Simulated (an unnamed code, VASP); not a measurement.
## Al4VN2 in VASP and in the unnamed code

```
Al V N
1.0
     2.99979    0.00000    0.00000
    -1.49989    2.59789    0.00000
     0.00000    0.00000   12.07692
Al V N
4 1 2
Cartesian
  1.4999 0.8660 4.6400
  0.0000 1.7319 2.0158
  0.0000 1.7319 7.4369
  1.4999 0.8660 10.0611
  0.0000 0.0000 0.0000
  0.0000 1.7319 3.9025
  1.4999 0.8660 8.1745
```

Alike in both runs: functional PBE; k mesh 12 × 12 × 4; occupations gaussian, width 0.1 eV; no spin polarisation.

The unnamed code relaxed the structure, and its values are those at the end. VASP's run is a single point on that final structure, the one shown.

|  | VASP | unnamed code |
| --- | --- | --- |
| version | VASP 6.6.1 | unnamed code |
| potentials or method | VASP PAW PBE potentials, release 64 (Al, V_sv, N) | scalar-relativistic, plane waves, PAW |
| plane-wave cutoff (eV) | 520 | 420 |
| valence electrons in the cell | 35 | 35 |

The unnamed code gave:

* gap on the k mesh at the Fermi level (eV): none
* pressure (GPa): 0.0
* rms of the force components (eV/Å): 0.000

Problem. Which values does VASP return?

Solution. gap on the k mesh at the Fermi level (eV): none; pressure (GPa): -0.1; rms of the force components (eV/Å): 0.007.

A gap of «none» marks a metal or a gap that the smearing closes.

Time and hardware:

|  | VASP | unnamed code |
| --- | --- | --- |
| wall time | not given | 29 s |
| run on | 1 core | 3 threads |
| processor | Intel Xeon 8259CL | Intel Xeon Platinum 8259CL (Skylake/Cascade Lake) |
| launch command | `mpirun -np 1 vasp_std > vasp.out` | `dft run input.yaml --threads 3 --pin off --max-ram 7680MiB --backend cpu --events-out ev --progress --plain --runs-dir out` |

Each time is that of a single run on a shared host, so it is rough. The unnamed code's time covers its whole relaxation, of 5 steps. The unnamed code was a development build. These times show the scale of the cost.
